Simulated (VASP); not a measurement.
# CsPbBr3 (Pm-3m) in VASP: notebook

The runs below take CsPbBr3 through single point, with PBEsol.

All numbers are computed with VASP 6.6.1; they aren't measurements. Logs are shortened: lines on timing, memory, paths and dates and some standing lists are left out, and cuts for length are marked.

**1. The cell of the first run**

The structure is cubic, space group Pm-3m (No. 221). Conventional cell: a = 5.870 Å, b = 5.870 Å, c = 5.870 Å, α = 90.00°, β = 90.00°, γ = 90.00°. Cs (site symmetry m-3m) has 12 Br at 4.15 Å and 8 Pb at 5.08 Å within 5.4 Å. Within 3.9 Å of Pb (site symmetry m-3m) lie 6 Br at 2.93 Å. Within 3.9 Å of Br (site symmetry 4/mmm) lie 2 Pb at 2.93 Å.

**2. Single point, PBEsol**

Contents of INCAR:

```
PREC     = Accurate       # precision mode
ENCUT    = 520            # plane-wave cutoff, eV
EDIFF    = 1E-6           # SCF threshold, eV
ISMEAR   = 0              # smearing method
SIGMA    = 0.05           # smearing width, eV
LREAL    = False          # projectors in reciprocal space
LASPH    = True           # aspherical terms in the spheres
NELM     = 80             # most SCF steps
ALGO     = Normal         # electronic algorithm
ISIF     = 2              # what is computed and relaxed
LWAVE    = False          # write WAVECAR
LCHARG   = False          # write CHGCAR
GGA      = PS             # functional
NBANDS   = 30             # bands
```

Contents of KPOINTS:

```
Automatic mesh
0
Gamma
  6 6 6
```

Contents of POSCAR:

```
CsPbBr3
1.0
    5.8699999710      0.0000000000      0.0000000000
    0.0000000000      5.8699999710      0.0000000000
    0.0000000000      0.0000000000      5.8699999710
Cs Pb Br
1 1 3
Direct
    0.0000000000      0.0000000000      0.0000000000
    0.5000000000      0.5000000000      0.5000000000
    0.0000000000      0.5000000000      0.5000000000
    0.5000000000      0.5000000000      0.0000000000
    0.5000000000      0.0000000000      0.5000000000
```

Potentials or basis: VASP PAW PBE potentials, release 64 (Cs_sv, Pb_d, Br).

The run is started by

```sh
cat potpaw_PBE.64/Cs_sv/POTCAR potpaw_PBE.64/Pb_d/POTCAR potpaw_PBE.64/Br/POTCAR > POTCAR
mpirun -np 1 vasp_std > vasp.out
```

OUTCAR:

```text
PREC = Accurate
   ENCUT = 520
   EDIFF = 1E-6
   ISMEAR = 0
   LREAL = False
   LASPH = True
   NELM = 80
   ISIF = 2
   GGA = PS

 ion  position               nearest neighbor table
   1  0.000  0.000  0.000-
   2  0.500  0.500  0.500-   3 2.93   4 2.93   5 2.93   4 2.93   5 2.93   3 2.93
   3  0.000  0.500  0.500-   2 2.93   2 2.93
   4  0.500  0.500  0.000-   2 2.93   2 2.93
   5  0.500  0.000  0.500-   2 2.93   2 2.93

  LATTYP: Found a simple cubic cell.
 ALAT       =     5.8699999710

  Lattice vectors:

 A1 = (   5.8699999710,   0.0000000000,   0.0000000000)
 A2 = (   0.0000000000,   5.8699999710,   0.0000000000)
 A3 = (   0.0000000000,   0.0000000000,   5.8699999710)

Analysis of symmetry for initial positions (statically):
=====================================================================
 Subroutine PRICEL returns:
 Original cell was already a primitive cell.

 Routine SETGRP: Setting up the symmetry group for a
 simple cubic supercell.

 Subroutine GETGRP returns: Found 48 space group operations
 (whereof 48 operations were pure point group operations)
 out of a pool of 48 trial point group operations.

The static configuration has the point symmetry O_h .

Analysis of symmetry for dynamics (positions and initial velocities):
=====================================================================
 Subroutine PRICEL returns:
 Original cell was already a primitive cell.

 Routine SETGRP: Setting up the symmetry group for a
 simple cubic supercell.

 Subroutine GETGRP returns: Found 48 space group operations
 (whereof 48 operations were pure point group operations)
 out of a pool of 48 trial point group operations.

The dynamic configuration has the point symmetry O_h .

 Subroutine INISYM returns: Found 48 space group operations
 (whereof 48 operations are pure point group operations),
 and found     1 'primitive' translations

----------------------------------------------------------------------------------------

                                     Primitive cell

  volume of cell :     202.2620

  direct lattice vectors                    reciprocal lattice vectors
     5.869999971  0.000000000  0.000000000     0.170357752  0.000000000  0.000000000
     0.000000000  5.869999971  0.000000000     0.000000000  0.170357752  0.000000000
     0.000000000  0.000000000  5.869999971     0.000000000  0.000000000  0.170357752

  length of vectors
     5.869999971  5.869999971  5.869999971     0.170357752  0.170357752  0.170357752

  position of ions in fractional coordinates (direct lattice)
     0.000000000  0.000000000  0.000000000
     0.500000000  0.500000000  0.500000000
     0.000000000  0.500000000  0.500000000
     0.500000000  0.500000000  0.000000000
     0.500000000  0.000000000  0.500000000

  ion indices of the primitive-cell ions
   primitive index   ion index
                 1           1
                 2           2
                 3           3
                 4           4
                 5           5

----------------------------------------------------------------------------------------

 KPOINTS: Automatic mesh

Automatic generation of k-mesh.
 Grid dimensions read from file:
 generate k-points for:    6    6    6

 Generating k-lattice:

  Cartesian coordinates                     Fractional coordinates (reciprocal lattice)
     0.028392959  0.000000000  0.000000000     0.166666667  0.000000000  0.000000000
     0.000000000  0.028392959  0.000000000     0.000000000  0.166666667  0.000000000
     0.000000000  0.000000000  0.028392959     0.000000000  0.000000000  0.166666667

  Length of vectors
     0.028392959  0.028392959  0.028392959

  Shift w.r.t. Gamma in fractional coordinates (k-lattice)
     0.000000000  0.000000000  0.000000000

 Subroutine IBZKPT returns following result:
 ===========================================

 Found     20 irreducible k-points:

 Following reciprocal coordinates:
            Coordinates               Weight
  0.000000  0.000000  0.000000      1.000000
  0.166667  0.000000  0.000000      6.000000
  0.333333  0.000000  0.000000      6.000000
  0.500000  0.000000  0.000000      3.000000
  0.166667  0.166667  0.000000     12.000000
  0.333333  0.166667  0.000000     24.000000
[... 12 lines left out ...]
  0.500000  0.500000  0.333333      6.000000
  0.500000  0.500000  0.500000      1.000000
   k-points           NKPTS =     20   k-points in BZ     NKDIM =     20   number of bands    NBANDS=     30
   number of dos      NEDOS =    301   number of ions     NIONS =      5
   total plane-waves  NPLWV = 110592
   dimension x,y,z NGX =    48 NGY =   48 NGZ =   48
   dimension x,y,z NGXF=    96 NGYF=   96 NGZF=   96
   ions per type =               1   1   3
   NGX,Y,Z   is equivalent  to a cutoff of  13.59, 13.59, 13.59 a.u.
   NGXF,Y,Z  is equivalent  to a cutoff of  27.19, 27.19, 27.19 a.u.
 SYSTEM =  unknown system
   PREC   = accura    normal or accurate (medium, high low for compatibility)
   ISTART =      0    job   : 0-new  1-cont  2-samecut
   ICHARG =      2    charge: 1-file 2-atom 10-const
   ISPIN  =      1    spin polarized calculation?
   LNONCOLLINEAR =      F non collinear calculations
   LSORBIT =      F    spin-orbit coupling
   LASPH  =      T    aspherical Exc in radial PAW
   ENCUT  =  520.0 eV  38.22 Ry    6.18 a.u.  10.91 10.91 10.91*2*pi/ulx,y,z
   NELM   =     80;   NELMIN=  2; NELMDL= -5     # of ELM steps
   EDIFF  = 0.1E-05   stopping-criterion for ELM
   LREAL  =      F    real-space projection
   EDIFFG = 0.1E-04   stopping-criterion for IOM
   NSW    =      0    number of steps for IOM
   IBRION =     -1    ionic relax: 0-MD 1-quasi-New 2-CG
   NFREE  =      0    steps in history (QN), initial steepest desc. (CG)
   ISIF   =      2    stress and relaxation
   ISYM   =      2    0-nonsym 1-usesym 2-fastsym
   POTIM  = 0.5000    time-step for ionic-motion
   TEBEG  =    0.0;   TEEND  =   0.0 temperature during run
   PSTRESS=    0.0 pullay stress
   NELECT =      44.0000    total number of electrons
   NUPDOWN=      -1.0000    fix difference up-down
   EMIN   =  10.00;   EMAX   =-10.00  energy-range for DOS
   EFERMI =   0.00;   METHOD = LEGACY
   ISMEAR =     0;   SIGMA  =   0.05  broadening in eV -4-tet -1-fermi 0-gaus
   EFERMI_NEDOS =   21; number of points for ismear=-14 and -15
   IALGO  =     38    algorithm
   IMIX   =      4    mixing-type and parameters
     AMIX     =   0.40;   BMIX     =  1.00
     AMIX_MAG =   1.60;   BMIX_MAG =  1.00
  volume/ion in A,a.u.               =      40.45       272.99
  Fermi-wavevector in a.u.,A,eV,Ry     =   0.984587  1.860600 13.189657  0.969412
  Thomas-Fermi vector in A             =   2.115831
   LORBIT       =      0    0 simple, 1 ext, 2 COOP (PROOUT), +10 PAW based schemes
   GGA     = PS    functional components
   LHFCALC =     F    Hartree Fock is set to
   AEXX    =    0.0000 exact exchange contribution
   IVDW    =     0    specifies the selected vdW correction
   LEPSILON=     F    determine dielectric tensor
   LRPA    =     F    only Hartree local field effects (RPA)
 non-spin polarized calculation
 Gauss-broadening in eV      SIGMA  =   0.05
  energy-cutoff  :      520.00
  volume of cell :      202.26
 maximum number of plane-waves:      5520
 NGX is ok and might be reduce to    48

 number of electron      44.0000000 magnetization

 Free energy of the ion-electron system (eV)
  ---------------------------------------------------
  ext. energy  EPLUGINS =         0.00000000
  ---------------------------------------------------
  free energy    TOTEN  =       -16.80747924 eV

  energy without entropy =      -16.80747924  energy(sigma->0) =      -16.80747924

 E-fermi :   1.4252     XC(G=0):  -7.8178

 val. band max:        1.2060820913   @ k =   0.5000   0.5000   0.5000
 cond. band min:       2.6335438915   @ k =   0.5000   0.5000   0.5000
 fundamental gap:      1.4274618002
 Fermi energy:         1.4251654753

 k-point     1 :       0.0000    0.0000    0.0000
  band No.  band energies     occupation
      1     -20.2472      2.00000
      2     -15.6177      2.00000
      3     -15.6177      2.00000
      4     -15.4456      2.00000
      5     -15.4456      2.00000
      6     -15.4456      2.00000
[... 22 lines left out ...]
     29       7.1571      0.00000
     30       7.1571      0.00000

 k-point     2 :       0.1667    0.0000    0.0000
  band No.  band energies     occupation
      1     -20.2470      2.00000
      2     -15.6177      2.00000
      3     -15.6012      2.00000
      4     -15.4459      2.00000
      5     -15.4459      2.00000
      6     -15.4456      2.00000
[... 22 lines left out ...]
     29       6.2782      0.00000
     30       7.1053      0.00000

 k-point     3 :       0.3333    0.0000    0.0000
  band No.  band energies     occupation
      1     -20.2464      2.00000
      2     -15.6176      2.00000
      3     -15.5675      2.00000
      4     -15.4464      2.00000
      5     -15.4464      2.00000
      6     -15.4456      2.00000
[... 22 lines left out ...]
     29       6.3893      0.00000
     30       7.2582      0.00000

 k-point     4 :       0.5000    0.0000    0.0000
  band No.  band energies     occupation
      1     -20.2461      2.00000
      2     -15.6176      2.00000
      3     -15.5503      2.00000
      4     -15.4467      2.00000
      5     -15.4467      2.00000
      6     -15.4456      2.00000
[... 22 lines left out ...]
     29       6.5452      0.00000
     30       7.3608      0.00000

 k-point     5 :       0.1667    0.1667    0.0000
  band No.  band energies     occupation
      1     -20.2467      2.00000
      2     -15.6096      2.00000
      3     -15.5925      2.00000
      4     -15.4462      2.00000
      5     -15.4459      2.00000
      6     -15.4459      2.00000
[... 22 lines left out ...]
     29       6.2542      0.00000
     30       6.7400      0.00000
[... 394 lines left out ...]
     29       6.8438      0.00000
     30       7.3077      0.00000

 k-point    18 :       0.5000    0.3333    0.3333
  band No.  band energies     occupation
      1     -20.2448      2.00000
      2     -15.5383      2.00000
      3     -15.5191      2.00000
      4     -15.4475      2.00000
      5     -15.4475      2.00000
      6     -15.4472      2.00000
[... 22 lines left out ...]
     29       6.6183      0.00000
     30       7.1669      0.00000

 k-point    19 :       0.5000    0.5000    0.3333
  band No.  band energies     occupation
      1     -20.2446      2.00000
      2     -15.5289      2.00000
      3     -15.5090      2.00000
      4     -15.4478      2.00000
      5     -15.4475      2.00000
      6     -15.4475      2.00000
[... 22 lines left out ...]
     29       6.4466      0.00000
     30       7.3313      0.00000

 k-point    20 :       0.5000    0.5000    0.5000
  band No.  band energies     occupation
      1     -20.2444      2.00000
      2     -15.5091      2.00000
      3     -15.5091      2.00000
      4     -15.4478      2.00000
      5     -15.4478      2.00000
      6     -15.4478      2.00000
[... 22 lines left out ...]
     29       6.3275      0.00000
     30       7.5844      0.00000

------------------------ aborting loop because EDIFF is reached ----------------------------------------

  FORCE on cell =-STRESS in cart. coord.  units (eV):
  Direction    XX          YY          ZZ          XY          YZ          ZX
  --------------------------------------------------------------------------------------
  -------------------------------------------------------------------------------------
  Total        0.0250802      0.0250802      0.0250802     -0.0000000     -0.0000000      0.0000000
  in kB        0.1986674      0.1986674      0.1986674     -0.0000000     -0.0000000      0.0000000
  external PRESSURE =       0.1986674 kB  Pullay stress =       0.0000000 kB

 VOLUME and BASIS-vectors are now :
 -----------------------------------------------------------------------------
  energy-cutoff  :      520.00
  volume of cell :      202.26
      direct lattice vectors                 reciprocal lattice vectors
     5.869999971  0.000000000  0.000000000     0.170357752  0.000000000  0.000000000
     0.000000000  5.869999971  0.000000000     0.000000000  0.170357752  0.000000000
     0.000000000  0.000000000  5.869999971     0.000000000  0.000000000  0.170357752

 POSITION                                       TOTAL-FORCE (eV/Angst)
 -----------------------------------------------------------------------------------
      0.00000      0.00000      0.00000         0.000000      0.000000      0.000000
      2.93500      2.93500      2.93500         0.000000      0.000000      0.000000
      0.00000      2.93500      2.93500         0.000000      0.000000      0.000000
      2.93500      2.93500      0.00000         0.000000      0.000000      0.000000
      2.93500      0.00000      2.93500         0.000000      0.000000      0.000000
 -----------------------------------------------------------------------------------
    total drift:                                0.000000     -0.000000     -0.000000

  FREE ENERGIE OF THE ION-ELECTRON SYSTEM (eV)
  ---------------------------------------------------
  free  energy   TOTEN  =       -16.8074792355 eV

  energy  without entropy=      -16.8074792355  energy(sigma->0) =      -16.80747924
```

Wall time 2.1 min (1 thread of Intel Xeon Platinum 8259CL at 2.50GHz (Skylake/Cascade Lake), shared host); peak memory 0.39 GiB.

What came out:

| Quantity | Value |
| --- | --- |
| Free energy | -16.8075 eV |
| Pressure | 0.0 GPa |
| Band gap on the k mesh | 1.43 eV |

Levels at points of the mesh, in eV from the valence-band top:
```
           k point  band 18  band 19  band 20  band 21  band 22  band 23  band 24  band 25  band 26  band 27
(0.00, 0.00, 0.00)    -2.17    -2.17    -2.05    -2.05    -2.05     2.87     4.01     4.01     4.76     4.76
(0.50, 0.00, 0.00)    -2.32    -2.31    -2.17    -2.17    -1.44     2.50     4.36     4.93     5.06     5.24
(0.50, 0.50, 0.00)    -2.40    -2.40    -2.29    -1.69    -0.71     2.00     2.00     4.80     5.10     5.51
(0.50, 0.50, 0.50)    -2.28    -1.68    -1.68    -1.68     0.00     1.43     1.43     1.43     4.39     5.12
```

Caveat: the PAW data sets were made with another functional, which shifts forces and pressure a little; spin-orbit coupling is left out, which moves the levels of the heavy elements.

**3. Single point, PBEsol, non-collinear spin, zero start, spin-orbit coupling (38.83 Å³/atom)**

This run uses another cell than the first one, of 38.83 Å³/atom.

Contents of INCAR:

```
SYSTEM = CsPbBr3
ALGO = Normal
EDIFF = 1E-6
ENCUT = 520
GGA = PS
GGA_COMPAT = .FALSE.
ISIF = 2
ISMEAR = 0
LASPH = .TRUE.
LCHARG = .FALSE.
LORBIT = 11
LORBMOM = .TRUE.
LREAL = .FALSE.
LSORBIT = .TRUE.
LWAVE = .FALSE.
MAGMOM = 0 0 0 0 0 0 0 0 0 0 0 0 0 0 0
NBANDS = 59
NELM = 150
PREC = Accurate
SIGMA = 0.05
```

Contents of KPOINTS:

```
k-points
0
G
  4 4 4
  0 0 0
```

Changes to POSCAR since step 2:

```diff
@@ -2,5 +2,5 @@
 1.0
-    5.8699999710      0.0000000000      0.0000000000
-    0.0000000000      5.8699999710      0.0000000000
-    0.0000000000      0.0000000000      5.8699999710
+    5.7906659219      0.0000000000      0.0000000000
+    0.0000000000      5.7906659219      0.0000000000
+    0.0000000000      0.0000000000      5.7906659219
 Cs Pb Br
```

Potentials or basis: VASP PAW PBE potentials, release 64 (Cs_sv, Pb_d, Br).

The run is started by

```sh
cat potpaw_PBE.64/Cs_sv/POTCAR potpaw_PBE.64/Pb_d/POTCAR potpaw_PBE.64/Br/POTCAR > POTCAR
mpirun -np 1 vasp_ncl > vasp.out
```

Wall time 4.8 min (1 thread of Intel Xeon Platinum 8259CL at 2.50GHz (Skylake/Cascade Lake), shared host); peak memory 0.83 GiB.

It converged, with:

- Free energy: -17.3625 eV
- Pressure: 1.1 GPa
- Net moment: 0.00 μB per cell
- Valence electrons inside the program's atomic spheres: Cs 6.55; Pb 11.87; Br 4.85

Moments on the atoms (μB; x, y, z):
```
Cs  0.00 0.00 0.00
Pb  0.00 0.00 0.00
Br  0.00 0.00 0.00
Br  0.00 0.00 0.00
Br  0.00 0.00 0.00
```

Caveat: the PAW data sets were made with another functional, which shifts forces and pressure a little.
